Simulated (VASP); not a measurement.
InGaSeS4, 7 atoms in the cell. The structure is orthorhombic, space group P222 (No. 16). Conventional cell: a = 4.625 Å, b = 6.047 Å, c = 6.280 Å, α = 90.00°, β = 90.00°, γ = 90.00°. Within 3.3 Å of In (site symmetry 222) lie 4 S at 2.53 Å. Within 3.1 Å of Ga (site symmetry 222) lie 4 S at 2.32 Å. Within 3.4 Å of Se (site symmetry 222) lie 4 S at 2.59 Å. S (site symmetry 1) has 1 Ga at 2.32 Å and 1 In at 2.53 Å and 1 Se at 2.59 Å within 3.1 Å. 

- Program: VASP 6.6.1
- Task: single point
- Functional: PBE
- Potentials or basis: VASP PAW PBE potentials, release 64 (In_d, Ga_d, Se, S)
- Cutoff: 500 eV
- k mesh: 6 × 6 × 6
- Occupations: gaussian, width 0.1 eV
- Spin: no spin polarisation
- Dipole correction: no
- Further INCAR settings: ALGO = Normal; EDIFF = 1e-06; NBANDS = 37

Potentials or basis: VASP PAW PBE potentials, release 64 (In_d, Ga_d, Se, S).

Launch:

```sh
$ cat potpaw_PBE.64/In_d/POTCAR potpaw_PBE.64/Ga_d/POTCAR potpaw_PBE.64/Se/POTCAR potpaw_PBE.64/S/POTCAR > POTCAR
$ mpirun -np 1 vasp_std > vasp.out
```

Hardware: 1 thread of Oxide Virtual Turin-like Processor (shared host).

Task: Estimate the wall time of this run.

Result: Run time: 7.1 min on 1 thread of Oxide Virtual Turin-like Processor, with other jobs on the host, peak memory 0.5 GiB. Counts: scf iterations 14, k points 64.
